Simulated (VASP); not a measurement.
Runs of VASP 6.6.1 on AcO. The structure is that of space group Fm-3m (No. 225), or close to it. The cells are those of the table. 

```tsv
cell	k mesh	gap on the mesh (eV)	pressure (GPa)
a = 3.754 Å, angles 60.0°, 2 atoms	10 × 10 × 10	none	0.0
a = 3.869 Å, angles 60.0°, 2 atoms	6 × 6 × 6	none	-8.4
a = 3.804 Å, angles 60.0°, 2 atoms	10 × 10 × 10	none	-4.4
a = 3.739 Å, angles 60.0°, 2 atoms	10 × 10 × 10	none	(a)
```

Alike in all rows: task single point; level PBEsol; potentials or basis VASP PAW PBE potentials, release 64 (Ac, O); no spin polarisation; cutoff (eV) 520; smearing gaussian 0.05 eV.

**Question.** Fill in the values left out.

**Answer.** (a) 1.4.

Caveats: the PAW data sets were made with another functional, which shifts forces and pressure a little; spin-orbit coupling is left out, which moves the levels of the heavy elements; an odd number of electrons without spin polarisation forces a metal; a magnetic or distorted state may lie lower; the cell stands under tension (at least some runs).

A k mesh can miss the band edges, and the runs leave out spin-orbit coupling on Ac.

A gap of «none» marks levels without a gap at the run's occupations.

Timing: 4 timed runs behind this (PBEsol single point; inputs of 2 atoms) took 16 to 40 s of wall time each, on one MPI rank of Intel Xeon 6975P-C (Granite Rapids). Launch command: `mpirun -np 1 vasp_std > vasp.out`. The hosts were shared with other jobs, which can slow a run.
